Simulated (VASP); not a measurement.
Input of a VASP 6.6.1 run:

Contents of POSCAR:

```
NbAs
1.0
    0.0000000000      2.9260238529      2.9260238529
    2.9260238529      0.0000000000      2.9260238529
    2.9260238529      2.9260238529      0.0000000000
Nb As
1 1
Direct
    0.0000000000      0.0000000000      0.0000000000
    0.2500000000      0.2500000000      0.2500000000
```

The input INCAR.step1:

```
SYSTEM = NbAs
ALGO = Normal ; EDIFF = 1E-4
ENCUT = 520 ; GGA = PE
ISMEAR = 0 ; ISPIN = 2
LASPH = .TRUE. ; LCHARG = .FALSE.
LMAXMIX = 4 ; LREAL = .FALSE.
LWAVE = .TRUE. ; MAGMOM = 0.5 0
NBANDS = 20 ; NELM = 150
PREC = Accurate ; SIGMA = 0.1
```

The input INCAR.step2:

```
SYSTEM = NbAs
ALGO = Normal ; EDIFF = 1E-6
ENCUT = 520 ; ISIF = 2
ISMEAR = 0 ; ISPIN = 2
ISTART = 1 ; LASPH = .TRUE.
LCHARG = .FALSE. ; LMAXMIX = 4
LMIXTAU = .TRUE. ; LORBIT = 11
LREAL = .FALSE. ; LWAVE = .FALSE.
MAGMOM = 0.5 0 ; METAGGA = R2SCAN
NBANDS = 20 ; NELM = 150
PREC = Accurate ; SIGMA = 0.1
```

The input KPOINTS:

```
k-points
0
G
  12 12 12
  0 0 0
```

Potentials or basis: VASP PAW PBE potentials, release 64 (Nb_sv, As).

The run is started by

```sh
$ cat potpaw_PBE.64/Nb_sv/POTCAR potpaw_PBE.64/As/POTCAR > POTCAR
$ cp INCAR.step1 INCAR
$ mpirun -np 1 vasp_std > vasp.out
$ cp INCAR.step2 INCAR
$ mpirun -np 1 vasp_std > vasp.out
```

Question: Predict the site moments.

Answer: Nb +1.15; As -0.07 μB.

Question: What does it give for the pressure?

Answer: -0.1 GPa.

Question: Predict the net moment.

Answer: 1.41 μB per cell.

Caveat: the PAW data sets were made with another functional, which shifts forces and pressure a little.

Time and hardware: the r2SCAN single point behind this (2 atoms in its input) took 19 min (wall time) on one MPI rank of Intel Xeon 8259CL. The host was shared with other jobs.
